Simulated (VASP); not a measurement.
A run of VASP 6.6.1:

File INCAR:

```
SYSTEM = LuIn2SiAu2
  PREC = Accurate
  ENCUT = 600
  EDIFF = 1E-7
  ISMEAR = 0
  SIGMA = 0.2
  LREAL = .False.
  LASPH = .True.
  NELM = 80
  ALGO = Normal
  ISIF = 3
  LWAVE = .False.
  LCHARG = .False.
  GGA = PE
  IBRION = 2
  NSW = 36
  EDIFFG = -0.08
```

Contents of KPOINTS:

```
regular mesh
0
Gamma
  4 4 2
  0 0 0
```

Contents of POSCAR:

```
LuIn2SiAu2
1.0
    4.3784448300      0.0000000000      0.0000000000
    0.0000000000      4.3784448300      0.0000000000
    0.0000000000      0.0000000000      7.3075330700
Lu In Si Au
1 2 1 2
Direct
    0.5000000000      0.5000000000      0.0000000000
    0.5000000000      0.0000000000      0.3182089900
    0.0000000000      0.5000000000      0.6817910100
    0.0000000000      0.0000000000      0.0000000000
    0.5000000000      0.0000000000      0.8291289800
    0.0000000000      0.5000000000      0.1708710200
```

Potentials or basis: VASP PAW PBE potentials, release 64 (Lu, In_d, Si, Au).

Launch:

```bash
$ cat potpaw_PBE.64/Lu/POTCAR potpaw_PBE.64/In_d/POTCAR potpaw_PBE.64/Si/POTCAR potpaw_PBE.64/Au/POTCAR > POTCAR
$ mpirun -np 1 vasp_std > vasp.out
```

Hardware: 1 thread of AMD EPYC 7571, with other jobs on the host.

Task: Estimate the wall time of this run.

Result: Wall time 78 min on 1 thread of AMD EPYC 7571, on a shared host, peak memory 0.33 GiB. Counts: scf iterations 265, k points 12, ion steps 19.
